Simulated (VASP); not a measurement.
Set up this calculation in VASP 6.6.1, as the native input.

```
Task                   : electric field gradients
Functional             : PBEsol
Potentials or basis    : VASP PAW PBE potentials, release 64 (Ti_sv, Te)
Cutoff                 : 520 eV
k mesh                 : 13 × 13 × 7
Occupations            : fermi-dirac, width 0.03 eV
Spin                   : no spin polarisation
Dipole correction      : no
Further INCAR settings : ALGO = Normal; EDIFF = 1e-08; NBANDS = 19
```

The structure of TiTe2 lies in POSCAR:

```
TiTe2
1.0
    3.8020148675      0.0000000000      0.0000000000
   -1.9010074337      3.2926414608      0.0000000000
    0.0000000000      0.0000000000      6.5410343667
Ti Te
1 2
Direct
    0.0000000000      0.0000000000      0.0000000000
    0.6666666667      0.3333333333      0.2628000000
    0.3333333333      0.6666666667      0.7372000000
```

These files were run (other wordings do the same):

INCAR

```
PREC     = Accurate       # precision mode
ENCUT    = 520            # plane-wave cutoff, eV
EDIFF    = 1E-8           # SCF threshold, eV
ISMEAR   = -1             # smearing method
SIGMA    = 0.03           # smearing width, eV
LREAL    = False          # projectors in reciprocal space
LASPH    = True           # aspherical terms in the spheres
NELM     = 60             # most SCF steps
ALGO     = Normal         # electronic algorithm
ISIF     = 2              # what is computed and relaxed
LWAVE    = False          # write WAVECAR
LCHARG   = False          # write CHGCAR
GGA      = PS             # functional
LEFG     = True         
NBANDS   = 19             # bands
```

KPOINTS

```
regular mesh
0
Gamma
  13 13 7
```

Potentials or basis: VASP PAW PBE potentials, release 64 (Ti_sv, Te).

Launch:

```sh
$ cat potpaw_PBE.64/Ti_sv/POTCAR potpaw_PBE.64/Te/POTCAR > POTCAR
$ mpirun -np 1 vasp_std > vasp.out
```

It gave:

```
Pressure                                : -3.3 GPa
Largest force                           : 0.251 eV/Å
Band gap on the k mesh                  : zero (bands 12 and 13 overlap by 0.64 eV)
Largest electric field gradient by atom : Ti -27.1; Te -60.7 V/Å²
```

Caveat: the cell stands under tension; without QUAD_EFG the Cq values of the log hold for a quadrupole moment of 1 mb, not for the nuclei; the PAW data sets were made with another functional, which shifts forces and pressure a little; spin-orbit coupling is left out, which moves the levels of the heavy elements; this functional lacks dispersion, which binds layers or chains, so the pressure and a relaxed spacing across them are unreliable.

Wall time 2.8 min on 1 thread of Intel(R) Xeon(R) Platinum 8488C (Sapphire Rapids), with other jobs on the host, peak memory 0.31 GiB.
